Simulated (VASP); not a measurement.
Here is a VASP 6.6.1 calculation.

The input INCAR:

```
SYSTEM = Re
PREC     = Accurate       ! precision mode
ENCUT    = 520            ! plane-wave cutoff, eV
EDIFF    = 1E-7           ! SCF threshold, eV
ISMEAR   = -1             ! smearing method
SIGMA    = 0.05           ! smearing width, eV
LREAL    = .FALSE.        ! projectors in reciprocal space
LASPH    = .TRUE.         ! aspherical terms in the spheres
NELM     = 80             ! most SCF steps
ALGO     = Normal         ! electronic algorithm
ISIF     = 2              ! what is computed and relaxed
LWAVE    = .FALSE.        ! write WAVECAR
LCHARG   = .FALSE.        ! write CHGCAR
GGA      = PE             ! functional
NBANDS   = 18             ! bands
```

File KPOINTS:

```
Automatic mesh
0
G
  15 15 15
  0 0 0
```

POSCAR

```
Re
1.0
    1.4021347560      0.8095228788      6.7867577774
   -1.4021347560      0.8095228788      6.7867577774
    0.0000000000     -1.6190457577      6.7867577774
Re
3
Direct
    0.0000000000      0.0000000000      0.0000000000
    0.2221738800      0.2221738800      0.2221738800
    0.7778261200      0.7778261200      0.7778261200
```

Potentials or basis: VASP PAW PBE potentials, release 64 (Re).

Run with:

```sh
$ cat potpaw_PBE.64/Re/POTCAR > POTCAR
$ mpirun -np 1 vasp_std > vasp.out
```

Predict the band gap on the k mesh.

zero (an odd number of electrons rules out a gap without spin polarisation).

Estimate the pressure.

-10.8 GPa.

Stress tensor (GPa, compression positive):
```
-10.48   0.00   0.00
  0.00 -10.48   0.00
  0.00   0.00 -11.38
```

Caveat: the cell stands under tension; spin-orbit coupling is left out, which moves the levels of the heavy elements.

The PBE single point behind this (3 atoms in its input) took 19 min on one MPI rank of AMD EPYC 9R45 (Zen 5). The host was shared with other jobs, which can slow a run.
